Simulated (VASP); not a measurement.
# ZnO (P6_3mc) in VASP: further runs, part 2 of 2

VASP 6.6.1.

## 3. Relaxation of cell and atoms, PBE

This run uses another cell than the first one, of 11.85 Å³/atom.

File INCAR:

```
SYSTEM = ZnO
  ALGO = Normal
  EDIFF = 1E-7
  EDIFFG = -0.002
  ENCUT = 600
  GGA = PE
  GGA_COMPAT = .FALSE.
  IBRION = 2
  ISIF = 3
  ISMEAR = 0
  LASPH = .TRUE.
  LCHARG = .FALSE.
  LREAL = .FALSE.
  LWAVE = .FALSE.
  NELM = 120
  NELMIN = 4
  NSW = 100
  PREC = Accurate
  SIGMA = 0.02
```

File KPOINTS:

```
k-points
0
G
  9 9 6
  0 0 0
```

File POSCAR:

```
ZnO
1.0
    3.2373510200      0.0000000000      0.0000000000
   -1.6186755100      2.8036282300      0.0000000000
    0.0000000000      0.0000000000      5.2220613000
Zn O
2 2
Direct
    0.6666666700      0.3333333300      0.5005917000
    0.3333333300      0.6666666700      0.0005917000
    0.6666666700      0.3333333300      0.8797183000
    0.3333333300      0.6666666700      0.3797183000
```

Potentials or basis: VASP PAW PBE potentials, release 64 (Zn, O).

Launch:

```
$ cat potpaw_PBE.64/Zn/POTCAR potpaw_PBE.64/O/POTCAR > POTCAR
$ mpirun -np 1 vasp_std > vasp.out
```

OUTCAR:

```text
SYSTEM = ZnO
   EDIFF = 1E-7
   EDIFFG = -0.002
   ENCUT = 600
   GGA = PE
   IBRION = 2
   ISIF = 3
   ISMEAR = 0
   LASPH = .TRUE.
   LREAL = .FALSE.
   NELM = 120
   NELMIN = 4
   NSW = 100
   PREC = Accurate

 ion  position               nearest neighbor table
   1  0.667  0.333  0.501-   4 1.97   4 1.97   4 1.97   3 1.98
   2  0.333  0.667  0.001-   3 1.97   3 1.97   3 1.97   4 1.98
   3  0.667  0.333  0.880-   2 1.97   2 1.97   2 1.97   1 1.98
   4  0.333  0.667  0.380-   1 1.97   1 1.97   1 1.97   2 1.98

  LATTYP: Found a hexagonal cell.
 ALAT       =     3.2373510200
 C/A-ratio  =     1.6130661358

  Lattice vectors:

 A1 = (   3.2373510200,   0.0000000000,   0.0000000000)
 A2 = (  -1.6186755100,   2.8036282300,   0.0000000000)
 A3 = (   0.0000000000,   0.0000000000,   5.2220613000)

Analysis of symmetry for initial positions (statically):
=====================================================================
 Subroutine PRICEL returns:
 Original cell was already a primitive cell.

 Routine SETGRP: Setting up the symmetry group for a
 hexagonal supercell.

 Subroutine GETGRP returns: Found 12 space group operations
 (whereof  6 operations were pure point group operations)
 out of a pool of 24 trial point group operations.

The static configuration has the point symmetry C_3v.
 The point group associated with its full space group is C_6v.

Analysis of symmetry for dynamics (positions and initial velocities):
=====================================================================
 Subroutine PRICEL returns:
 Original cell was already a primitive cell.

 Routine SETGRP: Setting up the symmetry group for a
 hexagonal supercell.

 Subroutine GETGRP returns: Found 12 space group operations
 (whereof  6 operations were pure point group operations)
 out of a pool of 24 trial point group operations.

The dynamic configuration has the point symmetry C_3v.
[... 131 lines left out ...]
   AEXX    =    0.0000 exact exchange contribution
   IVDW    =     0    specifies the selected vdW correction
   LEPSILON=     F    determine dielectric tensor
   LRPA    =     F    only Hartree local field effects (RPA)
 conjugate gradient relaxation of ions
 non-spin polarized calculation
 Gauss-broadening in eV      SIGMA  =   0.02
  energy-cutoff  :      600.00
  volume of cell :       47.40
 maximum number of plane-waves:      1605
 NGX is ok and might be reduce to    28

--------------------------------------- Ionic step        1  -------------------------------------------

 number of electron      36.0000008 magnetization

 Free energy of the ion-electron system (eV)
  ---------------------------------------------------
  ext. energy  EPLUGINS =         0.00000000
  ---------------------------------------------------
  free energy    TOTEN  =       -17.81944368 eV

  energy without entropy =      -17.81944368  energy(sigma->0) =      -17.81944368

------------------------ aborting loop because EDIFF is reached ----------------------------------------

  FORCE on cell =-STRESS in cart. coord.  units (eV):
  Direction    XX          YY          ZZ          XY          YZ          ZX
  --------------------------------------------------------------------------------------
  -------------------------------------------------------------------------------------
  Total        1.9066580      1.9066580      1.9248154      0.0000000     -0.0000000     -0.0000000
  in kB       64.4512285     64.4512288     65.0650083      0.0000000     -0.0000000     -0.0000000
  external PRESSURE =      64.6558219 kB  Pullay stress =       0.0000000 kB
[... 291 lines left out ...]
--------------------------------------- Ionic step        9  -------------------------------------------

 number of electron      36.0000013 magnetization

 Free energy of the ion-electron system (eV)
  ---------------------------------------------------
  ext. energy  EPLUGINS =         0.00000000
  ---------------------------------------------------
  free energy    TOTEN  =       -17.86166533 eV

  energy without entropy =      -17.86166533  energy(sigma->0) =      -17.86166533

 E-fermi :   1.0034     XC(G=0): -10.6940

 val. band max:        0.8425023746   @ k =   0.0000   0.0000   0.0000
 cond. band min:       1.5623069102   @ k =   0.0000   0.0000   0.0000
 fundamental gap:      0.7198045356
 Fermi energy:         1.0033903629

 k-point     1 :       0.0000    0.0000    0.0000
  band No.  band energies     occupation
      1     -16.9301      2.00000
      2     -16.2712      2.00000
      3      -4.6683      2.00000
      4      -4.6683      2.00000
      5      -4.6286      2.00000
      6      -4.4947      2.00000
[... 589 lines left out ...]
     21       8.5544      0.00000
     22       8.8902      0.00000

 [... further k-points ...]

------------------------ aborting loop because EDIFF is reached ----------------------------------------

  FORCE on cell =-STRESS in cart. coord.  units (eV):
  Direction    XX          YY          ZZ          XY          YZ          ZX
  --------------------------------------------------------------------------------------
  -------------------------------------------------------------------------------------
  Total       -0.0047068     -0.0047068      0.0040913      0.0000000      0.0000000      0.0000000
  in kB       -0.1520484     -0.1520484      0.1321666      0.0000000      0.0000000      0.0000000
  external PRESSURE =      -0.0573101 kB  Pullay stress =       0.0000000 kB
[... 19 lines left out ...]
  FREE ENERGIE OF THE ION-ELECTRON SYSTEM (eV)
  ---------------------------------------------------
  free  energy   TOTEN  =       -17.8616653290 eV

  energy  without entropy=      -17.8616653290  energy(sigma->0) =      -17.86166533

 reached required accuracy - stopping structural energy minimisation
```

OSZICAR:

```text
N       E                     dE             d eps       ncg     rms          rms(c)
DAV:   1     0.308971300356E+03    0.30897E+03   -0.20457E+04  2112   0.262E+03
DAV:   2     0.115888934642E+02   -0.29738E+03   -0.28576E+03  2304   0.474E+02
[... 73 lines left out ...]
   8 F= -.17861665E+02 E0= -.17861665E+02  d E =-.128510E-04
       N       E                     dE             d eps       ncg     rms          rms(c)
DAV:   1    -0.178616662697E+02   -0.11977E-05   -0.16154E-05  2464   0.794E-02    0.754E-03
DAV:   2    -0.178616654087E+02    0.86095E-06   -0.37517E-06  2640   0.406E-02    0.281E-03
DAV:   3    -0.178616653260E+02    0.82727E-07   -0.48132E-08  1104   0.788E-03    0.162E-03
DAV:   4    -0.178616653290E+02   -0.29750E-08   -0.44959E-08  1056   0.309E-03
   9 F= -.17861665E+02 E0= -.17861665E+02  d E =-.131989E-04
```

Run time: 8.3 min. Hardware: 1 thread of Intel Xeon 8481C, shared host; peak memory 0.22 GiB.

Results:

- Free energy: -17.8617 eV
- Relaxed volume: 12.40 Å³/atom
- Relaxed cell: a = 3.286 Å, b = 3.286 Å, c = 5.303 Å, α = 90.00°, β = 90.00°, γ = 120.00°
- Space group after relaxing (to 0.1 Å): P6_3mc (No. 186)
- Energy gained by relaxing: 10.6 meV/atom
- Ionic steps: 9
- Pressure after relaxing: 0.0 GPa
- Band gap on the k mesh: 0.72 eV

Step by step:
| step | energy change (eV) | largest force (eV/Å) | pressure (GPa) | volume (Å³) |
| --- | --- | --- | --- | --- |
| 1 | 0.0000 | 0.0020 | 6.47 | 47.40 |
| 2 | -0.0318 | 0.0006 | -2.78 | 50.75 |
| 3 | -0.0422 | 0.0010 | 0.03 | 49.59 |
| 4 | -0.0422 | 0.0010 | -0.10 | 49.63 |
| 5 | -0.0422 | 0.0012 | 0.04 | 49.58 |
| 6 | -0.0422 | 0.0006 | 0.02 | 49.59 |
| 7 | -0.0422 | 0.0004 | 0.01 | 49.60 |
| 8 | -0.0422 | 0.0003 | -0.02 | 49.60 |
| 9 | -0.0422 | 0.0004 | -0.01 | 49.60 |

Final structure:
```
Zn O
1.0
     3.28637    0.00000    0.00000
    -1.64318    2.84608    0.00000
     0.00000    0.00000    5.30261
Zn O
2 2
Direct
  0.66667 0.33333 0.50057
  0.33333 0.66667 0.00057
  0.66667 0.33333 0.87974
  0.33333 0.66667 0.37974
```

Caveat: semilocal functionals underestimate gaps, and a narrow one can read as zero.
